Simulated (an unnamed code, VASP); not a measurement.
## Hf: VASP beside the unnamed code

```
Hf
1.0
     3.11813    0.00000    0.00000
    -1.55906    2.70038    0.00000
     0.00000    0.00000    4.94690
Hf
2
Cartesian
  0.0000 1.8003 1.2367
  1.5591 0.9001 3.7102
```

Alike in both runs: task relaxation of cell and atoms; functional LDA; k mesh 12 × 12 × 8; occupations fermi-dirac, width 0.15 eV; no spin polarisation.

```csv
,VASP,unnamed code
version,VASP 6.6.1,unnamed code
potentials or method,"VASP PAW LDA potentials, release 64 (Hf_pv), cutoff 600 eV","scalar-relativistic, plane waves, PAW"
valence electrons in the cell,20,52
```

The unnamed code gave:

```
gap on the k mesh at the Fermi level, each at its own relaxed structure (eV) : none
relaxed volume (Å³/atom)                                                     : 20.85
relaxed cell length with the largest relative difference (Å)                 : 3.116
```

Problem. Estimate VASP's values.

Solution. gap on the k mesh at the Fermi level, each at its own relaxed structure (eV): none; relaxed volume (Å³/atom): 20.87; relaxed cell length with the largest relative difference (Å): 3.117.

LDA's correlation is that of Perdew and Zunger in VASP and of Perdew and Wang (1992) in the unnamed code. A gap of «none» marks a metal or a gap that the smearing closes. VASP's potentials hold 20 valence electrons a cell and the unnamed code's 52, so a difference there can come from the potentials and not from the codes.

Spin-orbit coupling is off throughout.

Cost of the runs:

- unnamed code: 4.6 s of wall time on 4 threads of an Intel Xeon Platinum 8488C (Sapphire Rapids), started by `dft run input.yaml --threads 4 --pin off --max-ram 10240MiB --backend cpu --events-out ev --progress --plain --runs-dir out`.

Each time is that of a single run on a shared host, so it is rough. The unnamed code's time covers its whole relaxation, of 4 steps. The unnamed code was a development build.
